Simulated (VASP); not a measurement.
## BaF2: single point with PBE

The system is BaF2.

```
CELL_PARAMETERS angstrom
0.00000 3.12300 3.12300
3.12300 0.00000 3.12300
3.12300 3.12300 0.00000
ATOMIC_POSITIONS crystal
Ba 0.00000 0.00000 0.00000
F 0.25000 0.25000 0.25000
F 0.75000 0.75000 0.75000
```

```
Program             : VASP 6.6.1
Task                : single point
Functional          : PBE
Potentials or basis : VASP PAW PBE potentials, release 64 (Ba_sv, F)
Cutoff              : 600 eV
k mesh              : 6 × 6 × 6
Occupations         : gaussian, width 0.02 eV
Spin                : no spin polarisation
```

```
Pressure               : 0.9 GPa
Band gap on the k mesh : 6.68 eV, indirect (least direct gap 6.73 eV)
```

Levels at points of the mesh, in eV from the valence-band top:
| k point | band 9 | band 10 | band 11 | band 12 | band 13 | band 14 | band 15 | band 16 |
| --- | --- | --- | --- | --- | --- | --- | --- | --- |
| (0.00, 0.00, 0.00) | -1.42 | -0.06 | -0.06 | -0.06 | 6.68 | 9.11 | 9.11 | 11.22 |
| (0.50, 0.00, 0.00) | -0.63 | -0.34 | -0.16 | -0.16 | 8.98 | 9.09 | 9.09 | 9.71 |
| (0.50, 0.50, 0.00) | -0.33 | -0.32 | -0.32 | -0.10 | 7.21 | 8.90 | 10.54 | 11.78 |

Run time: 11 s on 1 thread of Intel(R) Xeon(R) 6975P-C (Granite Rapids), with other jobs on the host, peak memory 0.2 GiB.

Caveat: spin-orbit coupling is left out, which moves the levels of the heavy elements. A hybrid or GW would open this gap; PBE tends to underestimate it.
